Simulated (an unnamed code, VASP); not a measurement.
## Two plane-wave programs on BiN

Contents of POSCAR:

```
BiN
1.0
    3.4893699739      0.0000000000      0.0000000000
   -1.7446849870      3.0218830406      0.0000000000
    0.0000000000      0.0000000000      3.2651770091
Bi N
1 1
Direct
    0.0000000000      0.0000000000      0.0000000000
    0.6666666667      0.3333333333      0.5000000000
```

File INCAR.step1:

```
  ALGO = Normal
  EDIFF = 1E-5
  ENCUT = 520
  GGA = PE
  ISIF = 2
  ISMEAR = 0
  KPAR = 4
  LASPH = True
  LCHARG = False
  LREAL = False
  LWAVE = True
  NBANDS = 17
  NELM = 60
  PREC = Accurate
  SIGMA = 0.05
```

File INCAR.step2:

```
  ALGO = Normal
  EDIFF = 1E-6
  ENCUT = 520
  GGA = PE
  HFSCREEN = 0.2079
  ISIF = 2
  ISMEAR = 0
  ISTART = 1
  KPAR = 4
  LASPH = True
  LCHARG = False
  LHFCALC = True
  LREAL = False
  LWAVE = False
  NBANDS = 17
  NELM = 60
  PREC = Accurate
  PRECFOCK = Normal
  SIGMA = 0.05
```

KPOINTS

```
k-points
0
Gamma
  8 8 6
```

Input for the unnamed code:

```yaml
crystal:
  lattice:
    - [3.4893699739, 0.0, 0.0]
    - [-1.744684987, 3.0218830406, 0.0]
    - [0.0, 0.0, 3.2651770091]
  atoms:
    - { symbol: Bi, position: [0.0, 0.0, 0.0] }
    - { symbol: "N", position: [0.6666666667, 0.3333333333, 0.5] }
basis:
  ecutwfc: 420
  ecutrho_ratio: 4
kpoints:
  mp_grid: { grid: [8, 8, 6] }
hamiltonian:
  xc: hse06
scf:
  occupations: { method: gaussian, width: 0.05 }
output:
  forces: true
  stress: true
  eigenvalues: true
  populations: true
  write_density: true
  write_potential: true
  elf: true
  volumetric_format: npy
```

Alike in both runs: task single point; functional HSE06; k mesh 8 × 8 × 6; occupations gaussian, width 0.05 eV; no spin polarisation.

|  | VASP | unnamed code |
| --- | --- | --- |
| version | VASP 6.6.1 | unnamed code |
| potentials or method | VASP PAW PBE potentials, release 64 (Bi_d, N) | scalar-relativistic, plane waves, PAW |
| plane-wave cutoff (eV) | 520 | 420 |
| valence electrons in the cell | 20 | 20 |

```csv
,VASP,unnamed code,unnamed code less VASP
gap on the k mesh at the Fermi level (eV),none,none,-
pressure (GPa),-4.5,-4.4,+0.05
"traceless stress, the component that is largest in VASP (GPa)",-0.75,-0.76,-0.006
```

A gap of «none» marks a metal or a gap that the smearing closes. The unnamed code's warnings: filled band counts differ across k points, stress exchange threshold loose, stress scf threshold loose.

Spin-orbit coupling is off throughout.

Time and hardware:

- unnamed code: 48 s of wall time on 2 threads of an Arm Neoverse V1, started by `dft run input.yaml --threads 2 --pin off --max-ram 2662MiB --backend cpu --events-out ev --progress --plain --runs-dir out`.

Each run was timed once on a shared host, so it is rough. A run may also have computed things that aren't shown. The unnamed code was a development build. These times show the scale of the cost.
